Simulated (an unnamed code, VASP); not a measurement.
# Two plane-wave programs on Te2Mo

```
Te Mo
1.0
     3.46664    0.00000    0.00000
    -1.73332    3.00220    0.00000
     0.00000    0.00000   17.52090
Te Mo
2 1
Cartesian
  0.0000 2.0015 15.7258
  0.0000 2.0015 1.7951
  0.0000 0.0000 0.0000
```

Alike in both runs: task single point; functional LDA; k mesh 9 × 9 × 2; occupations gaussian, width 0.05 eV; no spin polarisation.

|  | VASP | unnamed code |
| --- | --- | --- |
| version | VASP 6.6.1 | unnamed code |
| potentials or method | VASP PAW LDA potentials, release 64 (Te, Mo_sv), cutoff 520 eV | scalar-relativistic, plane waves, PAW |
| valence electrons in the cell | 26 | 46 |

The unnamed code gave:

| Item | Value |
| --- | --- |
| gap on the k mesh at the Fermi level (eV) | 1.24 |
| least direct gap on the mesh (eV) | 1.24 |
| rms of the force components (eV/Å) | 0.002 |

Question: Estimate VASP's values.

Answer: gap on the k mesh at the Fermi level (eV): 1.24; least direct gap on the mesh (eV): 1.24; rms of the force components (eV/Å): 0.025.

LDA's correlation is that of Perdew and Zunger in VASP and of Perdew and Wang (1992) in the unnamed code. Atom by atom the forces differ by 0.028 eV/Å (rms over components). VASP's potentials hold 26 valence electrons a cell and the unnamed code's 46, so a difference there can come from the potentials and not from the codes. The unnamed code's warnings: xc potential rough in thin density.

Neither program's run includes spin-orbit coupling.

Cost of the runs:

|  | VASP | unnamed code |
| --- | --- | --- |
| wall time | not given | 25 s |
| run on | 1 core | 1 thread |
| processor | Intel Xeon 8259CL | Arm Neoverse N1 |
| launch command | `mpirun -np 1 vasp_std > vasp.out` | `dft run input.yaml --threads 1 --pin off --max-ram 2048MiB --backend cpu --events-out ev --progress --plain --runs-dir out` |

Each time is that of a single run on a shared host, so it is rough. A run may also have computed things that aren't shown. The unnamed code was a development build. These times show the scale of the cost.
